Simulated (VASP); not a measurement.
# CoO (R-3m) in VASP: further runs

The runs below take CoO through single point, with PBE+U.

Program: VASP 6.6.1. These are calculated values, not measurements. Logs are shortened: lines on timing, memory, paths and dates and some standing lists are left out, and cuts for length are marked.

### Step 1. The cell of the first run

The structure is trigonal, space group R-3m (No. 166). Conventional cell: a = 2.795 Å, b = 2.795 Å, c = 6.795 Å, α = 90.00°, β = 90.00°, γ = 120.00°. Within 2.6 Å of Co (site symmetry -3m) lie 6 O at 1.97 Å. O (site symmetry -3m) has 6 Co at 1.97 Å within 2.6 Å.

### Step 2. Single point, PBE+U

Contents of INCAR:

```
SYSTEM = CoO
PREC = Accurate
ENCUT = 520
EDIFF = 1E-6
ISMEAR = 0
SIGMA = 0.02
LREAL = .False.
LASPH = .True.
NELM = 150
ALGO = Normal
ISIF = 2
LWAVE = .False.
LCHARG = .False.
LMAXMIX = 4
LDAU = .True.
LDAUTYPE = 2
LDAUL = 2 -1
LDAUU = 3.32 0
LDAUJ = 0 0
LDAUPRINT = 1
GGA = PE
NBANDS = 14
```

Contents of KPOINTS:

```
regular mesh
0
Gamma
  12 12 12
  0 0 0
```

Contents of POSCAR:

```
CoO
1.0
    1.3975541254      0.8068782505      2.2650274965
   -1.3975541254      0.8068782505      2.2650274965
    0.0000000000     -1.6137565011      2.2650274965
Co O
1 1
Direct
    0.0000000000      0.0000000000      0.0000000000
    0.5000000000      0.5000000000      0.5000000000
```

Potentials or basis: VASP PAW PBE potentials, release 64 (Co, O).

Run with:

```bash
> cat potpaw_PBE.64/Co/POTCAR potpaw_PBE.64/O/POTCAR > POTCAR
> mpirun -np 1 vasp_std > vasp.out
```

OUTCAR:

```text
SYSTEM = CoO
   PREC = Accurate
   ENCUT = 520
   EDIFF = 1E-6
   ISMEAR = 0
   LREAL = .False.
   LASPH = .True.
   NELM = 150
   ISIF = 2
   GGA = PE

 ion  position               nearest neighbor table
   1  0.000  0.000  0.000-   2 1.97   2 1.97   2 1.97   2 1.97   2 1.97   2 1.97
   2  0.500  0.500  0.500-   1 1.97   1 1.97   1 1.97   1 1.97   1 1.97   1 1.97

  LATTYP: Found a trigonal (rhomboedric) cell.
 ALAT       =     2.7811076219
 COS(alpha) =     0.4949531368

  Lattice vectors:

 A1 = (   1.3975541254,   0.8068782505,   2.2650274965)
 A2 = (  -1.3975541254,   0.8068782505,   2.2650274965)
 A3 = (   0.0000000000,  -1.6137565011,   2.2650274965)

Analysis of symmetry for initial positions (statically):
=====================================================================
 Subroutine PRICEL returns:
 Original cell was already a primitive cell.

 Routine SETGRP: Setting up the symmetry group for a
 trigonal (rhombohedral) supercell.

 Subroutine GETGRP returns: Found 12 space group operations
 (whereof 12 operations were pure point group operations)
 out of a pool of 12 trial point group operations.

The static configuration has the point symmetry D_3d.

Analysis of symmetry for dynamics (positions and initial velocities):
=====================================================================
 Subroutine PRICEL returns:
 Original cell was already a primitive cell.

 Routine SETGRP: Setting up the symmetry group for a
 trigonal (rhombohedral) supercell.

 Subroutine GETGRP returns: Found 12 space group operations
 (whereof 12 operations were pure point group operations)
 out of a pool of 12 trial point group operations.

The dynamic configuration has the point symmetry D_3d.

 Subroutine INISYM returns: Found 12 space group operations
 (whereof 12 operations are pure point group operations),
 and found     1 'primitive' translations

----------------------------------------------------------------------------------------

                                     Primitive cell

  volume of cell :      15.3250
[... 150 lines left out ...]
 -0.0000  0.2428  0.0000 -0.0000  0.7931

 occupancies and eigenvectors

  o =  0.4519  v =  0.5797 -0.0000 -0.0000 -0.8148  0.0000  0.0000  0.0000  0.0000  0.0000  0.0000      0.0000  0.0000  0.0000  0.0000  0.0000  0.0000  0.0000  0.0000  0.0000  0.0000
  o =  0.4519  v =  0.0000  0.0000  0.0000  0.0000  0.0000  0.5797 -0.0000 -0.0000 -0.8148  0.0000      0.0000  0.0000  0.0000  0.0000  0.0000  0.0000  0.0000  0.0000  0.0000  0.0000
  o =  0.4519  v = -0.0000 -0.8148 -0.0000  0.0000  0.5797  0.0000  0.0000  0.0000  0.0000  0.0000      0.0000  0.0000  0.0000  0.0000  0.0000  0.0000  0.0000  0.0000  0.0000  0.0000
  o =  0.4519  v =  0.0000  0.0000  0.0000  0.0000  0.0000 -0.0000 -0.8148 -0.0000  0.0000  0.5797      0.0000  0.0000  0.0000  0.0000  0.0000  0.0000  0.0000  0.0000  0.0000  0.0000
  o =  0.9657  v =  0.0000 -0.0000  1.0000  0.0000 -0.0000  0.0000  0.0000  0.0000  0.0000  0.0000      0.0000  0.0000  0.0000  0.0000  0.0000  0.0000  0.0000  0.0000  0.0000  0.0000
  o =  0.9657  v =  0.0000  0.0000  0.0000  0.0000  0.0000  0.0000 -0.0000  1.0000  0.0000 -0.0000      0.0000  0.0000  0.0000  0.0000  0.0000  0.0000  0.0000  0.0000  0.0000  0.0000
  o =  0.9659  v =  0.8148  0.0000  0.0000  0.5797  0.0000  0.0000  0.0000  0.0000  0.0000  0.0000      0.0000  0.0000  0.0000  0.0000  0.0000  0.0000  0.0000  0.0000  0.0000  0.0000
  o =  0.9659  v =  0.0000  0.0000  0.0000  0.0000  0.0000  0.8148  0.0000  0.0000  0.5797  0.0000      0.0000  0.0000  0.0000  0.0000  0.0000  0.0000  0.0000  0.0000  0.0000  0.0000
  o =  0.9659  v =  0.0000  0.0000  0.0000  0.0000  0.0000 -0.0000  0.5797  0.0000 -0.0000  0.8148      0.0000  0.0000  0.0000  0.0000  0.0000  0.0000  0.0000  0.0000  0.0000  0.0000
  o =  0.9659  v = -0.0000  0.5797  0.0000 -0.0000  0.8148  0.0000  0.0000  0.0000  0.0000  0.0000      0.0000  0.0000  0.0000  0.0000  0.0000  0.0000  0.0000  0.0000  0.0000  0.0000

 number of electron      15.0000004 magnetization

 Free energy of the ion-electron system (eV)
  ---------------------------------------------------
  ext. energy  EPLUGINS =         0.00000000
  ---------------------------------------------------
  free energy    TOTEN  =       -10.44516011 eV

  energy without entropy =      -10.44467446  energy(sigma->0) =      -10.44491729

 E-fermi :  11.5297     XC(G=0): -13.7808

 val. band max:       11.5202421629   @ k =  -0.3333   0.5000   0.2500
 cond. band min:      11.5443215476   @ k =  -0.2500   0.3333   0.0833
 fundamental gap:      0.0240793847
 Fermi energy:        11.5297029944

 k-point     1 :       0.0000    0.0000    0.0000
  band No.  band energies     occupation
      1     -11.2003      2.00000
      2       7.0711      2.00000
      3       7.0711      2.00000
      4       7.1293      2.00000
      5       7.8183      2.00000
      6       7.8183      2.00000
      7       7.8696      2.00000
      8      10.0333      2.00000
      9      10.0333      2.00000
     10      14.1764      0.00000
     11      29.1382      0.00000
     12      30.7058      0.00000
     13      30.7058      0.00000
     14      30.9305      0.00000
[... 377 lines left out ...]
      1      -9.3022      2.00000
      2       1.5087      2.00000
      3       3.9520      2.00000
      4       4.4328      2.00000
      5       9.1188      2.00000
      6       9.1635      2.00000
      7       9.6876      2.00000
      8      12.5707      0.00000
      9      13.4101      0.00000
     10      18.9912      0.00000
     11      22.9129      0.00000
     12      24.9093      0.00000
     13      27.9209      0.00000
     14      35.6228      0.00000

 [... further k-points ...]
[... 5 lines left out ...]
  --------------------------------------------------------------------------------------
  -------------------------------------------------------------------------------------
  Total        2.9756650      2.9756650      3.0900873      0.0000000     -0.0000000      0.0000000
  in kB      311.0951514    311.0951514    323.0576007      0.0000000     -0.0000000      0.0000000
  external PRESSURE =     315.0826345 kB  Pullay stress =       0.0000000 kB

 VOLUME and BASIS-vectors are now :
 -----------------------------------------------------------------------------
  energy-cutoff  :      520.00
  volume of cell :       15.33
      direct lattice vectors                 reciprocal lattice vectors
     1.397554125  0.806878250  2.265027497     0.357767897  0.206557391  0.147165248
    -1.397554125  0.806878250  2.265027497    -0.357767897  0.206557391  0.147165248
     0.000000000 -1.613756501  2.265027497     0.000000000 -0.413114783  0.147165248

 POSITION                                       TOTAL-FORCE (eV/Angst)
 -----------------------------------------------------------------------------------
      0.00000      0.00000      0.00000        -0.000000     -0.000000     -0.000000
      0.00000     -0.00000      3.39754         0.000000      0.000000      0.000000
 -----------------------------------------------------------------------------------
    total drift:                               -0.000000      0.000000     -0.000000

  FREE ENERGIE OF THE ION-ELECTRON SYSTEM (eV)
  ---------------------------------------------------
  free  energy   TOTEN  =       -10.4451601140 eV

  energy  without entropy=      -10.4446744614  energy(sigma->0) =      -10.44491729
```

OSZICAR:

```text
N       E                     dE             d eps       ncg     rms          rms(c)
DAV:   1     0.759134389770E+02    0.75913E+02   -0.71232E+03  5594   0.131E+03
DAV:   2    -0.729037864525E+01   -0.83204E+02   -0.73653E+02  5934   0.261E+02
DAV:   3    -0.110117668849E+02   -0.37214E+01   -0.36180E+01  5862   0.614E+01
DAV:   4    -0.110509776215E+02   -0.39211E-01   -0.39192E-01  6138   0.602E+00
DAV:   5    -0.110519596470E+02   -0.98203E-03   -0.98200E-03  6196   0.972E-01    0.174E+01
DAV:   6    -0.106635024520E+02    0.38846E+00   -0.72965E+00  5396   0.563E+01    0.114E+01
DAV:   7    -0.102700817264E+02    0.39342E+00   -0.29697E+00  5372   0.387E+01    0.696E+00
DAV:   8    -0.104304064874E+02   -0.16032E+00   -0.18175E-01  5448   0.104E+01    0.114E+00
DAV:   9    -0.104440574225E+02   -0.13651E-01   -0.36571E-02  5730   0.212E+00    0.229E-01
DAV:  10    -0.104454405923E+02   -0.13832E-02   -0.31350E-03  7518   0.810E-01    0.140E-01
DAV:  11    -0.104451572151E+02    0.28338E-03   -0.53785E-04  6190   0.576E-01    0.138E-02
DAV:  12    -0.104451603557E+02   -0.31406E-05   -0.63288E-05  6410   0.892E-02    0.595E-03
DAV:  13    -0.104451601140E+02    0.24170E-06   -0.10437E-06  3996   0.185E-02
   1 F= -.10445160E+02 E0= -.10444917E+02  d E =-.485653E-03
```

It took 51 s on 1 thread of Intel Xeon 8259CL, shared host; peak memory 0.17 GiB.

What came out:

```yaml
Free_energy: -10.4452 eV
Pressure: 31.5 GPa
Band_gap_on_the_k_mesh: zero (an odd number of electrons rules out a gap without spin polarisation)
```

Stress tensor (GPa, compression positive):
```
31.11  0.00  0.00
 0.00 31.11  0.00
 0.00  0.00 32.31
```

Levels at points of the mesh, in eV from the Fermi level:
```tsv
k point	band 4	band 5	band 6	band 7	band 8	band 9	band 10	band 11
(0.00, 0.00, 0.00)	-4.40	-3.71	-3.71	-3.66	-1.50	-1.50	2.65	17.61
(0.50, 0.00, 0.00)	-7.22	-2.31	-2.27	-1.73	2.11	2.13	5.77	11.70
(0.50, 0.50, 0.00)	-5.86	-5.18	-1.99	-1.99	-0.86	0.13	8.11	11.39
(0.50, 0.50, 0.50)	-7.31	-2.27	-2.27	-1.69	2.14	2.14	5.69	11.84
```

Eigenvalues of the final occupation matrices:
| site | spin | trace | eigenvalues |
| --- | --- | --- | --- |
| site 1 d | 1 | 3.80 | 0.45 0.45 0.97 0.97 0.97 |
| site 1 d | 2 | 3.80 | 0.45 0.45 0.97 0.97 0.97 |

Caveat: the cell stands under pressure; an odd number of electrons without spin polarisation forces a metal; a magnetic or distorted state may lie lower; the run has no spin polarisation; U without spin polarisation on a metal has little footing.

### Step 3. Single point, PBE+U

This run uses another cell than the first one, of 8.24 Å³/atom.

INCAR is that of step 2.

Contents of KPOINTS:

```
Automatic mesh
0
Gamma
  12 12 12
  0 0 0
```

Contents of POSCAR:

```
CoO
1.0
    1.4316541767      0.8265659243      2.3202937309
   -1.4316541767      0.8265659243      2.3202937309
    0.0000000000     -1.6531318486      2.3202937309
Co O
1 1
Direct
    0.0000000000      0.0000000000      0.0000000000
    0.5000000000      0.5000000000      0.5000000000
```

Potentials or basis: VASP PAW PBE potentials, release 64 (Co, O).

Run with:

```bash
> cat potpaw_PBE.64/Co/POTCAR potpaw_PBE.64/O/POTCAR > POTCAR
> mpirun -np 1 vasp_std > vasp.out
```

Wall time 58 s (1 thread of Intel Xeon 8259CL, shared host); peak memory 0.18 GiB.

The run converged. Its results:

```yaml
Free_energy: -10.5885 eV
Pressure: 9.4 GPa
Band_gap_on_the_k_mesh: zero (an odd number of electrons rules out a gap without spin polarisation)
```

Stress tensor (GPa, compression positive):
```
 8.97  0.00  0.00
 0.00  8.97  0.00
 0.00  0.00 10.22
```

Levels at points of the mesh, in eV from the Fermi level:
```tsv
k point	band 3	band 4	band 5	band 6	band 7	band 8	band 9	band 10	band 11	band 12
(0.00, 0.00, 0.00)	-4.09	-4.04	-3.44	-3.44	-3.40	-1.26	-1.26	2.14	17.43	18.66
(0.50, 0.00, 0.00)	-6.64	-6.59	-2.21	-2.17	-1.69	1.95	1.97	5.62	10.96	14.85
(0.50, 0.50, 0.00)	-5.47	-5.41	-4.71	-1.94	-1.94	-0.70	0.08	7.54	10.89	12.09
(0.50, 0.50, 0.50)	-6.67	-6.67	-2.18	-2.18	-1.66	1.98	1.98	5.55	11.09	14.76
```

Eigenvalues of the final occupation matrices:
```
    site  spin  trace               eigenvalues
site 1 d     1   3.76  0.43 0.43 0.96 0.96 0.96
site 1 d     2   3.76  0.43 0.43 0.96 0.96 0.96
```

Caveat: the cell stands under pressure; an odd number of electrons without spin polarisation forces a metal; a magnetic or distorted state may lie lower; the run has no spin polarisation; U without spin polarisation on a metal has little footing. Spin polarisation is off, so any magnetic state and its effect on volume and gap are missing.

### Step 4. Single point, PBE+U

This run uses another cell than the first one, of 8.81 Å³/atom.

Contents of INCAR:

```
SYSTEM = CoO
PREC = Accurate ; ENCUT = 520
EDIFF = 1E-6 ; ISMEAR = 0
SIGMA = 0.02 ; LREAL = .FALSE.
LASPH = .TRUE. ; NELM = 150
ALGO = Normal ; ISIF = 2
LWAVE = .FALSE. ; LCHARG = .FALSE.
LMAXMIX = 4 ; LDAU = .TRUE.
LDAUTYPE = 2 ; LDAUL = 2 -1
LDAUU = 3.32 0 ; LDAUJ = 0 0
LDAUPRINT = 1 ; GGA = PE
NBANDS = 14
```

Contents of KPOINTS:

```
regular mesh
0
G
  12 12 12
  0 0 0
```

Contents of POSCAR:

```
CoO
1.0
    1.4642028572      0.8453579138      2.3730456458
   -1.4642028572      0.8453579138      2.3730456458
    0.0000000000     -1.6907158275      2.3730456458
Co O
1 1
Direct
    0.0000000000      0.0000000000      0.0000000000
    0.5000000000      0.5000000000      0.5000000000
```

Run with:

```bash
> cat potpaw_PBE.64/Co/POTCAR potpaw_PBE.64/O/POTCAR > POTCAR
> mpirun -np 1 vasp_std > vasp.out
```

Run time: 70 s. Hardware: 1 thread of Intel Xeon 8259CL, shared host; peak memory 0.18 GiB.

The run converged. Its results:

| Property | Result |
| --- | --- |
| Free energy | -10.5997 eV |
| Pressure | -5.6 GPa |
| Band gap on the k mesh | zero (an odd number of electrons rules out a gap without spin polarisation) |

Stress tensor (GPa, compression positive):
```
-6.05  0.00  0.00
 0.00 -6.05  0.00
 0.00  0.00 -4.82
```

Levels at points of the mesh, in eV from the Fermi level:
```tsv
k point	band 5	band 6	band 7	band 8	band 9	band 10
(0.00, 0.00, 0.00)	-3.24	-3.24	-3.20	-1.09	-1.09	1.71
(0.50, 0.00, 0.00)	-2.15	-2.12	-1.69	1.79	1.81	5.46
(0.50, 0.50, 0.00)	-4.35	-1.93	-1.93	-0.60	0.02	7.02
(0.50, 0.50, 0.50)	-2.12	-2.12	-1.66	1.82	1.82	5.39
```

Eigenvalues of the final occupation matrices:
```tsv
site	spin	trace	eigenvalues
site 1 d	1	3.72	0.42 0.42 0.96 0.96 0.96
site 1 d	2	3.72	0.42 0.42 0.96 0.96 0.96
```

Caveat: the cell stands under tension; an odd number of electrons without spin polarisation forces a metal; a magnetic or distorted state may lie lower; the run has no spin polarisation; U without spin polarisation on a metal has little footing.

[end of part 1 of 2]
